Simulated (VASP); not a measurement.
# Al2GaN3 (Cmc2_1) in VASP: a series of runs

Runs on Al2GaN3. Level: PBE. Tasks: single point, relaxation of cell and atoms.

Everything below comes from runs of VASP 6.6.1. Logs are shortened: lines on timing, memory, paths and dates and some standing lists are left out, and cuts for length are marked.

## (1) The cell of the first run

It takes space group Cmc2_1 (No. 36, orthorhombic). Conventional cell: a = 9.473 Å, b = 5.466 Å, c = 5.103 Å, α = 90.00°, β = 90.00°, γ = 90.00°. Within 2.5 Å of Al (site symmetry 1) lie 4 N at 1.90 to 1.91 Å. Within 2.6 Å of Ga (site symmetry m) lie 4 N at 1.97 to 1.98 Å. Within 2.5 Å of N (site symmetry 1) lie 3 Al at 1.90 to 1.91 Å and 1 Ga at 1.97 Å. N (site symmetry m) has 2 Al at 1.90 Å and 2 Ga at 1.97 to 1.98 Å within 2.5 Å.

## (2) Single point, PBE

Contents of INCAR:

```
PREC = Accurate
ENCUT = 520
EDIFF = 1E-7
ISMEAR = 0
SIGMA = 0.02
LREAL = F
LASPH = T
NELM = 80
ALGO = Normal
ISIF = 2
LWAVE = F
LCHARG = F
GGA = PE
NBANDS = 46
```

Contents of KPOINTS:

```
regular mesh
0
Gamma
  6 6 6
```

Contents of POSCAR:

```
Al2GaN3
1.0
    4.7362658650     -2.7332098362      0.0000000000
    4.7362658650      2.7332098362      0.0000000000
    0.0000000000      0.0000000000      5.1025512155
Al Ga N
4 2 6
Direct
    0.8335762983      0.5021584842      0.0002588565
    0.4978415158      0.1664237017      0.0002588565
    0.5021584842      0.8335762983      0.5002588565
    0.1664237017      0.4978415158      0.5002588565
    0.1691439182      0.8308560818      0.0007890282
    0.8308560818      0.1691439182      0.5007890282
    0.1667894457      0.4907109695      0.8750469657
    0.5092890305      0.8332105543      0.8750469657
    0.8245324833      0.1754675167      0.8885993273
    0.1754675167      0.8245324833      0.3885993273
    0.4907109695      0.1667894457      0.3750469657
    0.8332105543      0.5092890305      0.3750469657
```

Potentials or basis: VASP PAW PBE potentials, release 64 (Al, Ga_d, N).

Started as:

```bash
> cat potpaw_PBE.64/Al/POTCAR potpaw_PBE.64/Ga_d/POTCAR potpaw_PBE.64/N/POTCAR > POTCAR
> mpirun -np 1 vasp_std > vasp.out
```

OUTCAR:

```text
PREC = Accurate
   ENCUT = 520
   EDIFF = 1E-7
   ISMEAR = 0
   LREAL = F
   LASPH = T
   NELM = 80
   ISIF = 2
   GGA = PE

 ion  position               nearest neighbor table
   1  0.834  0.502  0.000-   9 1.90   8 1.90   7 1.90  12 1.91   4 3.13   4 3.13   3 3.13   3 3.13
                             6 3.14   6 3.14   2 3.15   2 3.15   2 3.18
   2  0.498  0.166  0.000-   9 1.90   7 1.90   8 1.90  11 1.91   3 3.13   3 3.13   4 3.13   4 3.13
                             6 3.14   6 3.14   1 3.15   1 3.15   1 3.18
   3  0.502  0.834  0.500-  10 1.90  12 1.90  11 1.90   8 1.91   2 3.13   2 3.13   1 3.13   1 3.13
                             5 3.14   5 3.14   4 3.15   4 3.15   4 3.18
   4  0.166  0.498  0.500-  10 1.90  11 1.90  12 1.90   7 1.91   1 3.13   1 3.13   2 3.13   2 3.13
                             5 3.14   5 3.14   3 3.15   3 3.15   3 3.18
   5  0.169  0.831  0.001-   9 1.97   8 1.97   7 1.97  10 1.98   3 3.14   4 3.14   3 3.14   4 3.14

   6  0.831  0.169  0.501-  10 1.97  11 1.97  12 1.97   9 1.98   1 3.14   2 3.14   1 3.14   2 3.14

   7  0.167  0.491  0.875-   2 1.90   1 1.90   4 1.91   5 1.97
   8  0.509  0.833  0.875-   1 1.90   2 1.90   3 1.91   5 1.97
   9  0.825  0.175  0.889-   1 1.90   2 1.90   5 1.97   6 1.98
  10  0.175  0.825  0.389-   3 1.90   4 1.90   6 1.97   5 1.98
  11  0.491  0.167  0.375-   4 1.90   3 1.90   2 1.91   6 1.97
  12  0.833  0.509  0.375-   3 1.90   4 1.90   1 1.91   6 1.97

  LATTYP: Found a base centered orthorhombic cell.
 ALAT       =     5.4664196724
 B/A-ratio  =     1.7328584883
 C/A-ratio  =     0.9334356894

  Lattice vectors:

 A1 = (  -4.7362658650,  -2.7332098362,   0.0000000000)
 A2 = (   4.7362658650,  -2.7332098362,   0.0000000000)
 A3 = (   0.0000000000,   0.0000000000,   5.1025512155)

Analysis of symmetry for initial positions (statically):
=====================================================================
 Subroutine PRICEL returns:
 Original cell was already a primitive cell.

 Routine SETGRP: Setting up the symmetry group for a
 base centered orthorhombic supercell.

 Subroutine GETGRP returns: Found  4 space group operations
 (whereof  2 operations were pure point group operations)
 out of a pool of  8 trial point group operations.

The static configuration has the point symmetry C_1h.
 The point group associated with its full space group is C_2v.

Analysis of symmetry for dynamics (positions and initial velocities):
=====================================================================
 Subroutine PRICEL returns:
 Original cell was already a primitive cell.

 Routine SETGRP: Setting up the symmetry group for a
 base centered orthorhombic supercell.

 Subroutine GETGRP returns: Found  4 space group operations
 (whereof  2 operations were pure point group operations)
 out of a pool of  8 trial point group operations.

The dynamic configuration has the point symmetry C_1h.
 The point group associated with its full space group is C_2v.

 Subroutine INISYM returns: Found  4 space group operations
 (whereof  2 operations are pure point group operations),
 and found     1 'primitive' translations

----------------------------------------------------------------------------------------

                                     Primitive cell

  volume of cell :     132.1072

  direct lattice vectors                    reciprocal lattice vectors
     4.736265865 -2.733209836  0.000000000     0.105568398 -0.182935095  0.000000000
     4.736265865  2.733209836  0.000000000     0.105568398  0.182935095  0.000000000
     0.000000000  0.000000000  5.102551216     0.000000000  0.000000000  0.195980394

  length of vectors
     5.468331588  5.468331588  5.102551216     0.211210643  0.211210643  0.195980394

  position of ions in fractional coordinates (direct lattice)
     0.833576298  0.502158484  0.000258856
     0.497841516  0.166423702  0.000258856
     0.502158484  0.833576298  0.500258856
     0.166423702  0.497841516  0.500258856
     0.169143918  0.830856082  0.000789028
     0.830856082  0.169143918  0.500789028
     0.166789446  0.490710970  0.875046966
     0.509289030  0.833210554  0.875046966
     0.824532483  0.175467517  0.888599327
     0.175467517  0.824532483  0.388599327
     0.490710970  0.166789446  0.375046966
     0.833210554  0.509289030  0.375046966

  ion indices of the primitive-cell ions
   primitive index   ion index
                 1           1
                 2           2
                 3           3
                 4           4
                 5           5
                 6           6
                 7           7
                 8           8
                 9           9
                10          10
                11          11
                12          12

----------------------------------------------------------------------------------------

 KPOINTS: regular mesh

Automatic generation of k-mesh.
 Grid dimensions read from file:
 generate k-points for:    6    6    6

 Generating k-lattice:

  Cartesian coordinates                     Fractional coordinates (reciprocal lattice)
     0.017594733 -0.030489182  0.000000000     0.166666667  0.000000000  0.000000000
     0.017594733  0.030489182  0.000000000     0.000000000  0.166666667  0.000000000
     0.000000000  0.000000000  0.032663399     0.000000000  0.000000000  0.166666667

  Length of vectors
     0.035201774  0.035201774  0.032663399

  Shift w.r.t. Gamma in fractional coordinates (k-lattice)
     0.000000000  0.000000000  0.000000000

 Subroutine IBZKPT returns following result:
 ===========================================

 Found     52 irreducible k-points:

 Following reciprocal coordinates:
            Coordinates               Weight
  0.000000  0.000000  0.000000      1.000000
  0.166667  0.000000  0.000000      4.000000
  0.333333  0.000000  0.000000      4.000000
  0.500000 -0.000000  0.000000      2.000000
  0.166667  0.166667  0.000000      2.000000
  0.333333  0.166667  0.000000      4.000000
[... 16 lines left out ...]
  0.333333  0.333333  0.166667      4.000000
  0.500000  0.333333  0.166667      8.000000
 [... further k-points ...]
   k-points           NKPTS =     52   k-points in BZ     NKDIM =     52   number of bands    NBANDS=     46
   number of dos      NEDOS =    301   number of ions     NIONS =     12
   total plane-waves  NPLWV =  70560
   dimension x,y,z NGX =    42 NGY =   42 NGZ =   40
   dimension x,y,z NGXF=    84 NGYF=   84 NGZF=   80
   ions per type =               4   2   6
   NGX,Y,Z   is equivalent  to a cutoff of  12.77, 12.77, 13.03 a.u.
   NGXF,Y,Z  is equivalent  to a cutoff of  25.54, 25.54, 26.06 a.u.
 SYSTEM =  unknown system
   PREC   = accura    normal or accurate (medium, high low for compatibility)
   ISTART =      0    job   : 0-new  1-cont  2-samecut
   ICHARG =      2    charge: 1-file 2-atom 10-const
   ISPIN  =      1    spin polarized calculation?
   LNONCOLLINEAR =      F non collinear calculations
   LSORBIT =      F    spin-orbit coupling
   LASPH  =      T    aspherical Exc in radial PAW
   ENCUT  =  520.0 eV  38.22 Ry    6.18 a.u.  10.17 10.17  9.49*2*pi/ulx,y,z
   NELM   =     80;   NELMIN=  2; NELMDL= -5     # of ELM steps
   EDIFF  = 0.1E-06   stopping-criterion for ELM
   LREAL  =      F    real-space projection
   EDIFFG = 0.1E-05   stopping-criterion for IOM
   NSW    =      0    number of steps for IOM
   IBRION =     -1    ionic relax: 0-MD 1-quasi-New 2-CG
   NFREE  =      0    steps in history (QN), initial steepest desc. (CG)
   ISIF   =      2    stress and relaxation
   ISYM   =      2    0-nonsym 1-usesym 2-fastsym
   POTIM  = 0.5000    time-step for ionic-motion
   TEBEG  =    0.0;   TEEND  =   0.0 temperature during run
   PSTRESS=    0.0 pullay stress
   NELECT =      68.0000    total number of electrons
   NUPDOWN=      -1.0000    fix difference up-down
   EMIN   =  10.00;   EMAX   =-10.00  energy-range for DOS
   EFERMI =   0.00;   METHOD = LEGACY
   ISMEAR =     0;   SIGMA  =   0.02  broadening in eV -4-tet -1-fermi 0-gaus
   EFERMI_NEDOS =   21; number of points for ismear=-14 and -15
   IALGO  =     38    algorithm
   IMIX   =      4    mixing-type and parameters
     AMIX     =   0.40;   BMIX     =  1.00
     AMIX_MAG =   1.60;   BMIX_MAG =  1.00
  volume/ion in A,a.u.               =      11.01        74.29
  Fermi-wavevector in a.u.,A,eV,Ry     =   1.312006  2.479331 23.420504  1.721358
  Thomas-Fermi vector in A             =   2.442428
   LORBIT       =      0    0 simple, 1 ext, 2 COOP (PROOUT), +10 PAW based schemes
   GGA     = PE    functional components
   LHFCALC =     F    Hartree Fock is set to
   AEXX    =    0.0000 exact exchange contribution
   IVDW    =     0    specifies the selected vdW correction
   LEPSILON=     F    determine dielectric tensor
   LRPA    =     F    only Hartree local field effects (RPA)
 non-spin polarized calculation
 Gauss-broadening in eV      SIGMA  =   0.02
  energy-cutoff  :      520.00
  volume of cell :      132.11
 maximum number of plane-waves:      3588
 NGX is ok and might be reduce to    42
   NGX = 21   NGY = 21   NGZ = 19

 number of electron      68.0000023 magnetization

 Free energy of the ion-electron system (eV)
  ---------------------------------------------------
  ext. energy  EPLUGINS =         0.00000000
  ---------------------------------------------------
  free energy    TOTEN  =       -83.85922638 eV

  energy without entropy =      -83.85922638  energy(sigma->0) =      -83.85922638

 E-fermi :   5.6470     XC(G=0): -11.0794

 val. band max:        5.5554898592   @ k =   0.0000   0.0000   0.0000
 cond. band min:       8.7968461669   @ k =   0.0000   0.0000   0.0000
 fundamental gap:      3.2413563077
 Fermi energy:         5.6469652626

 k-point     1 :       0.0000    0.0000    0.0000
  band No.  band energies     occupation
      1      -9.6665      2.00000
      2      -8.5736      2.00000
      3      -8.3176      2.00000
      4      -8.1027      2.00000
      5      -8.0939      2.00000
      6      -8.0115      2.00000
[... 38 lines left out ...]
     45      15.6527      0.00000
     46      15.8790      0.00000
[... 1086 lines left out ...]
      6      -7.9971      2.00000
[... 38 lines left out ...]
     45      15.0922      0.00000
     46      15.2772      0.00000

 [... further k-points ...]
[... 5 lines left out ...]
  --------------------------------------------------------------------------------------
  -------------------------------------------------------------------------------------
  Total       -0.1183274     -0.1176787     -0.0925710      0.0000000      0.0000000      0.0000000
  in kB       -1.4350584     -1.4271909     -1.1226884      0.0000000      0.0000000      0.0000000
  external PRESSURE =      -1.3283126 kB  Pullay stress =       0.0000000 kB

 VOLUME and BASIS-vectors are now :
 -----------------------------------------------------------------------------
  energy-cutoff  :      520.00
  volume of cell :      132.11
      direct lattice vectors                 reciprocal lattice vectors
     4.736265865 -2.733209836  0.000000000     0.105568398 -0.182935095  0.000000000
     4.736265865  2.733209836  0.000000000     0.105568398  0.182935095  0.000000000
     0.000000000  0.000000000  5.102551216     0.000000000  0.000000000  0.195980394

 POSITION                                       TOTAL-FORCE (eV/Angst)
 -----------------------------------------------------------------------------------
      6.32640     -0.90583      0.00132         0.000051     -0.000042      0.003846
      3.14614     -0.90583      0.00132        -0.000051     -0.000042      0.003846
      6.32640      0.90583      2.55260         0.000051      0.000042      0.003846
      3.14614      0.90583      2.55260        -0.000051      0.000042      0.003846
      4.73627      1.80860      0.00403        -0.000000      0.003696     -0.002093
      4.73627     -1.80860      2.55530        -0.000000     -0.003696     -0.002093
      3.11410      0.88535      4.46497        -0.017650     -0.009862     -0.010378
      6.35843      0.88535      4.46497         0.017650     -0.009862     -0.010378
      4.73627     -1.77403      4.53412        -0.000000      0.018645      0.015157
      4.73627      1.77403      1.98285        -0.000000     -0.018645      0.015157
      3.11410     -0.88535      1.91370        -0.017650      0.009862     -0.010378
      6.35843     -0.88535      1.91370         0.017650      0.009862     -0.010378
 -----------------------------------------------------------------------------------
    total drift:                                0.000000      0.000000      0.000335

  FREE ENERGIE OF THE ION-ELECTRON SYSTEM (eV)
  ---------------------------------------------------
  free  energy   TOTEN  =       -83.8592263812 eV

  energy  without entropy=      -83.8592263812  energy(sigma->0) =      -83.85922638
```

Wall time 6.9 min (1 thread of AMD EPYC 7R13 (Zen 3), shared host); peak memory 0.38 GiB.

What came out:

```
Free energy            : -83.8592 eV
Pressure               : -0.1 GPa
Largest force          : 0.024 eV/Å
Band gap on the k mesh : 3.24 eV, direct
```

Forces on the atoms (eV/Å):
```
Al   0.000  0.000  0.004
Al   0.000  0.000  0.004
Al   0.000  0.000  0.004
Al   0.000  0.000  0.004
Ga   0.000  0.004 -0.002
Ga   0.000 -0.004 -0.002
N   -0.018 -0.010 -0.010
N    0.018 -0.010 -0.010
N    0.000  0.019  0.015
N    0.000 -0.019  0.015
N   -0.018  0.010 -0.010
N    0.018  0.010 -0.010
```

Expect the measured gap to be larger: semilocal functionals such as PBE lack the derivative discontinuity.

## (3) Relaxation of cell and atoms, PBE

This run uses another cell than the first one, of 10.98 Å³/atom, 0.998 times its volume.

Contents of INCAR:

```
  ALGO = Normal
  EDIFF = 1E-6
  EDIFFG = -0.01
  ENCUT = 600
  GGA = PE
  IBRION = 2
  ISIF = 3
  ISMEAR = 0
  LASPH = True
  LCHARG = False
  LREAL = False
  LWAVE = False
  NELM = 60
  NSW = 100
  PREC = Accurate
  SIGMA = 0.02
```

Contents of KPOINTS:

```
k-points
0
Gamma
  6 6 6
```

Contents of POSCAR:

```
Al2GaN3
1.0
    4.7328207577     -2.7307599020      0.0000000000
    4.7328207577      2.7307599020      0.0000000000
    0.0000000000      0.0000000000      5.0985069244
Al Ga N
4 2 6
Direct
    0.8334466298      0.5021708116      0.0002285536
    0.4978291884      0.1665533702      0.0002285536
    0.5021708116      0.8334466298      0.5002285536
    0.1665533702      0.4978291884      0.5002285536
    0.1690788926      0.8309211074      0.0007995407
    0.8309211074      0.1690788926      0.5007995407
    0.1666812512      0.4908873932      0.8752052116
    0.5091126068      0.8333187488      0.8752052116
    0.8243764452      0.1756235548      0.8883329289
    0.1756235548      0.8243764452      0.3883329289
    0.4908873932      0.1666812512      0.3752052116
    0.8333187488      0.5091126068      0.3752052116
```

Potentials or basis: VASP PAW PBE potentials, release 64 (Al, Ga_d, N).

Started as:

```bash
> cat potpaw_PBE.64/Al/POTCAR potpaw_PBE.64/Ga_d/POTCAR potpaw_PBE.64/N/POTCAR > POTCAR
> mpirun -np 1 vasp_std > vasp.out
```

Run time: 14 min. Hardware: 1 thread of AMD EPYC 9R45 (Zen 5), shared host; peak memory 0.47 GiB.

The run converged. Its results:

| Quantity | Value |
| --- | --- |
| Free energy | -83.8681 eV |
| Relaxed volume | 10.99 Å³/atom |
| Relaxed cell | a = 5.466 Å, b = 5.466 Å, c = 5.101 Å, α = 90.00°, β = 90.00°, γ = 59.97° |
| Space group after relaxing (to 0.05 Å) | Cmc2_1 (No. 36) |
| Energy gained by relaxing | 0.0 meV/atom |
| Ionic steps | 6 |
| Pressure after relaxing | 0.0 GPa |
| Largest force after relaxing | 0.009 eV/Å |
| Band gap on the k mesh | 3.25 eV, direct |

Forces on the atoms (eV/Å):
```
Al   0.002  0.001 -0.001
Al  -0.002  0.001 -0.001
Al   0.002 -0.001 -0.001
Al  -0.002 -0.001 -0.001
Ga   0.000 -0.008  0.005
Ga   0.000  0.008  0.005
N    0.002 -0.002  0.000
N   -0.002 -0.002  0.000
N    0.000  0.000 -0.003
N    0.000  0.000 -0.003
N    0.002  0.002  0.000
N   -0.002  0.002  0.000
```

Step by step:
```tsv
step	energy change (eV)	largest force (eV/Å)	pressure (GPa)	volume (Å³)
1	0.0000	0.0365	0.19	131.79
2	-0.0003	0.0094	-0.17	132.04
3	-0.0003	0.0149	-0.06	131.98
4	-0.0003	0.0138	-0.12	131.99
5	-0.0003	0.0154	-0.09	131.98
6	-0.0003	0.0091	0.05	131.92
```

Final structure:
```
Al Ga N
1.0
     4.73398   -2.73165    0.00000
     4.73398    2.73165    0.00000
     0.00000    0.00000    5.10057
Al Ga N
4 2 6
Direct
  0.83352 0.50226 0.00033
  0.49774 0.16648 0.00033
  0.50226 0.83352 0.50033
  0.16648 0.49774 0.50033
  0.16903 0.83097 0.00068
  0.83097 0.16903 0.50068
  0.16670 0.49057 0.87493
  0.50943 0.83330 0.87493
  0.82426 0.17574 0.88878
  0.17574 0.82426 0.38878
  0.49057 0.16670 0.37493
  0.83330 0.50943 0.37493
```

Levels at points of the mesh, in eV from the valence-band top:
```tsv
k point	band 30	band 31	band 32	band 33	band 34	band 35	band 36	band 37	band 38	band 39
(0.00, 0.00, 0.00)	-0.79	-0.79	-0.08	-0.08	0.00	3.25	5.12	5.19	5.47	8.40
(0.50, 0.00, 0.00)	-0.90	-0.83	-0.72	-0.61	-0.60	5.32	5.65	5.83	6.19	7.19
(0.50, 0.50, 0.00)	-0.97	-0.76	-0.71	-0.67	-0.57	5.14	5.86	6.18	6.22	6.38
(0.00, 0.00, 0.50)	-0.83	-0.44	-0.44	-0.43	-0.43	5.39	5.39	7.14	7.14	7.30
(0.50, 0.00, 0.50)	-1.44	-1.36	-1.36	-1.19	-1.19	4.96	4.96	6.12	6.12	6.61
(0.50, 0.50, 0.50)	-1.35	-1.35	-1.35	-1.22	-1.22	4.96	4.96	6.29	6.29	6.42
```
